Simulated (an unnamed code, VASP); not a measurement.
# One calculation of Al2GaAs3, two programs

```
CELL_PARAMETERS angstrom
-1.92681 1.92681 8.17478
1.92681 -1.92681 8.17478
1.92681 1.92681 -8.17478
ATOMIC_POSITIONS crystal
Al 0.83333 0.83333 0.00000
Al 0.16667 0.16667 0.00000
Ga 0.50000 0.50000 0.00000
As 0.58333 0.08333 0.50000
As 0.25000 0.75000 0.50000
As 0.91667 0.41667 0.50000
```

Alike in both runs: task relaxation of cell and atoms; functional PBE; k mesh 6 × 6 × 6; occupations gaussian, width 0.1 eV; no spin polarisation.

|  | VASP | unnamed code |
| --- | --- | --- |
| version | VASP 6.6.1 | unnamed code |
| potentials or method | VASP PAW PBE potentials, release 64 (Al, Ga_d, As), cutoff 500 eV | scalar-relativistic, plane waves, PAW |
| valence electrons in the cell | 34 | 64 |

```csv
,VASP,unnamed code,unnamed code less VASP
"gap on the k mesh at the Fermi level, each at its own relaxed structure (eV)",1.11,1.12,+0.008
relaxed volume (Å³/atom),23.59,23.55,-0.044
relaxed cell length with the largest relative difference (Å),9.061,9.046,-0.0147
```

VASP's potentials hold 34 valence electrons a cell and the unnamed code's 64, so a difference there can come from the potentials and not from the codes.

Noted on VASP's run: the volume moved by over 15 %.

Time and hardware:

- unnamed code: 87 s of wall time on 1 thread of an Arm Neoverse V1, started by `dft run input.yaml --threads 1 --pin off --max-ram 2560MiB --backend cpu --events-out ev --progress --plain --runs-dir out`.

Each time is that of a single run on a host shared with other jobs, which can slow it. The unnamed code's time covers its whole relaxation, of 5 steps. The unnamed code was a development build. These times show the scale of the cost.
